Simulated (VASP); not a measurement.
Set up this calculation in VASP 6.6.1, as the native input.

```
Task                   : electric field gradients
Functional             : PBE
Potentials or basis    : VASP PAW PBE potentials, release 64 (Al)
Cutoff                 : 400 eV
k mesh                 : 15 × 15 × 15
Occupations            : fermi-dirac, width 0.05 eV
Spin                   : no spin polarisation
Dipole correction      : no
Further INCAR settings : ALGO = Normal; EDIFF = 1e-08; NBANDS = 8
```

The structure of Al lies in POSCAR:

```
Al
1.0
    2.7654271018      0.0000000000      0.0000000000
    0.0000000000      2.7654271018      0.0000000000
    0.0000000000      0.0000000000      2.7654271018
Al
1
Direct
    0.0000000000      0.0000000000      0.0000000000
```

This cell differs from its parent crystal: volume scaled by 1.05.

These files were run (other wordings do the same):

INCAR

```
  ALGO = Normal
  EDIFF = 1E-8
  ENCUT = 400
  GGA = PE
  GGA_COMPAT = F
  ISIF = 2
  ISMEAR = -1
  LASPH = T
  LCHARG = F
  LEFG = T
  LREAL = F
  LWAVE = F
  NBANDS = 8
  NELM = 120
  PREC = Accurate
  SIGMA = 0.05
```

KPOINTS

```
k-points
0
Gamma
  15 15 15
```

Potentials or basis: VASP PAW PBE potentials, release 64 (Al).

The run is started by

```bash
$ cat potpaw_PBE.64/Al/POTCAR > POTCAR
$ mpirun -np 1 vasp_std > vasp.out
```

It gave:

| Item | Value |
| --- | --- |
| Pressure | -2.5 GPa |

Caveat: without QUAD_EFG the Cq values of the log hold for a quadrupole moment of 1 mb, not for the nuclei.

Run time: 13 s on 1 thread of AMD EPYC 7R13, with other jobs on the host, peak memory 0.09 GiB.
